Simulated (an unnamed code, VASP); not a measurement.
# WS2 in VASP and in the unnamed code

File INCAR:

```
ALGO = Normal
DIPOL = 0.5 0.5 0.402
EDIFF = 1E-6
ENCUT = 520
GGA = PE
IDIPOL = 3
ISIF = 2
ISMEAR = 0
IVDW = 12
LASPH = T
LCHARG = T
LDIPOL = T
LELF = T
LREAL = Auto
LVACPOTAV = T
LVHAR = T
LWAVE = F
NBANDS = 136
NCORE = 4
NELM = 80
PREC = Accurate
SIGMA = 0.05
```

File KPOINTS:

```
k-points
0
Gamma
  2 2 1
```

The input POSCAR:

```
WS2
1.0
    9.4716094029      0.0000000000      0.0000000000
   -4.7358047015      8.2026543577      0.0000000000
    0.0000000000      0.0000000000     23.8473666289
S W
18 9
Direct
    0.4444444444      0.2222222222      0.3354668095
    0.4444444444      0.5555555556      0.3354668095
    0.4444444444      0.8888888889      0.3354668095
    0.7777777778      0.2222222222      0.3354668095
    0.7777777778      0.5555555556      0.3354668095
    0.7777777778      0.8888888889      0.3354668095
    0.1111111111      0.2222222222      0.3354668095
    0.1111111111      0.5555555556      0.3354668095
    0.1111111111      0.8888888889      0.3354668095
    0.4444237729      0.2223560370      0.4675580487
    0.4444773280      0.5555507335      0.4677544808
    0.4444464709      0.8888065171      0.4675975791
    0.7778380574      0.2222445407      0.4676923938
    0.7777395564      0.5555454606      0.4677687757
    0.7777424778      0.8888777689      0.4677656437
    0.1111427520      0.2221915916      0.4677694063
    0.1111160676      0.5556058628      0.4677667396
    0.1111076251      0.8888896757      0.4676972427
    0.2221564315      0.1111029104      0.4015772263
    0.2222140805      0.4444444502      0.4016229389
    0.2221831447      0.7777353546      0.4015850234
    0.5555736448      0.1111335737      0.4015639577
    0.5556160933      0.4445401449      0.4015748378
    0.5555849424      0.7777312818      0.4015863941
    0.8889121072      0.1110840805      0.4016130172
    0.8888819213      0.4444839829      0.4016136539
    0.8888602016      0.7777650083      0.4016137541
```

Input for the unnamed code:

```yaml
crystal:
  lattice:
    - [9.4716094029, 0.0, 0.0]
    - [-4.7358047015, 8.2026543577, 0.0]
    - [0.0, 0.0, 23.8473666289]
  atoms:
    - { symbol: S, position: [0.4444444444, 0.2222222222, 0.3354668095] }
    - { symbol: S, position: [0.4444444444, 0.5555555556, 0.3354668095] }
    - { symbol: S, position: [0.4444444444, 0.8888888889, 0.3354668095] }
    - { symbol: S, position: [0.7777777778, 0.2222222222, 0.3354668095] }
    - { symbol: S, position: [0.7777777778, 0.5555555556, 0.3354668095] }
    - { symbol: S, position: [0.7777777778, 0.8888888889, 0.3354668095] }
    - { symbol: S, position: [0.1111111111, 0.2222222222, 0.3354668095] }
    - { symbol: S, position: [0.1111111111, 0.5555555556, 0.3354668095] }
    - { symbol: S, position: [0.1111111111, 0.8888888889, 0.3354668095] }
    - { symbol: W, position: [0.2221564315, 0.1111029104, 0.4015772263] }
    - { symbol: W, position: [0.2222140805, 0.4444444502, 0.4016229389] }
    - { symbol: W, position: [0.2221831447, 0.7777353546, 0.4015850234] }
    - { symbol: W, position: [0.5555736448, 0.1111335737, 0.4015639577] }
    - { symbol: W, position: [0.5556160933, 0.4445401449, 0.4015748378] }
    - { symbol: W, position: [0.5555849424, 0.7777312818, 0.4015863941] }
    - { symbol: W, position: [0.8889121072, 0.1110840805, 0.4016130172] }
    - { symbol: W, position: [0.8888819213, 0.4444839829, 0.4016136539] }
    - { symbol: W, position: [0.8888602016, 0.7777650083, 0.4016137541] }
    - { symbol: S, position: [0.4444237729, 0.222356037, 0.4675580487] }
    - { symbol: S, position: [0.444477328, 0.5555507335, 0.4677544808] }
    - { symbol: S, position: [0.4444464709, 0.8888065171, 0.4675975791] }
    - { symbol: S, position: [0.7778380574, 0.2222445407, 0.4676923938] }
    - { symbol: S, position: [0.7777395564, 0.5555454606, 0.4677687757] }
    - { symbol: S, position: [0.7777424778, 0.8888777689, 0.4677656437] }
    - { symbol: S, position: [0.111142752, 0.2221915916, 0.4677694063] }
    - { symbol: S, position: [0.1111160676, 0.5556058628, 0.4677667396] }
    - { symbol: S, position: [0.1111076251, 0.8888896757, 0.4676972427] }
basis:
  ecutwfc: 420
kpoints:
  mp_grid: { grid: [2, 2, 1] }
hamiltonian:
  xc: pbe
  dispersion: d3bj
scf:
  occupations: { method: gaussian, width: 0.05 }
output:
  forces: true
  eigenvalues: true
  write_density: true
  volumetric_format: npy
efield:
  axis: 3
  dipole_correction: true
  ramp_width: 0.04
```

Alike in both runs: task single point; functional PBE; dispersion D3(BJ); k mesh 2 × 2 × 1; occupations gaussian, width 0.05 eV; no spin polarisation.

|  | VASP | unnamed code |
| --- | --- | --- |
| version | VASP 6.6.1 | unnamed code |
| potentials or method | VASP PAW PBE potentials, release 64 (S, W_sv) | scalar-relativistic, plane waves, PAW |
| plane-wave cutoff (eV) | 520 | 420 |
| valence electrons in the cell | 234 | 234 |

```tsv
	VASP	unnamed code	unnamed code less VASP
gap on the k mesh at the Fermi level (eV)	1.93	1.93	-0.003
least direct gap on the mesh (eV)	1.93	1.93	-0.003
rms of the force components (eV/Å)	0.010	0.009	-0.0008
```

Neither program's run includes spin-orbit coupling.

How long it took:

|  | VASP | unnamed code |
| --- | --- | --- |
| wall time | not given | 8.6 s |
| run on | 4 cores (one MPI rank each) | 4 threads |
| processor | virtual AMD Turin | AMD EPYC 9R45 (Zen 5) |
| launch command | `mpirun -np 4 vasp_std > vasp.out` | `dft run input.yaml --threads 4 --pin off --max-ram 10240MiB --backend cpu --events-out ev --progress --plain --runs-dir out` |

Each run was timed once on a shared host, so it is rough. A time includes anything else that the run computed. The unnamed code was a development build.
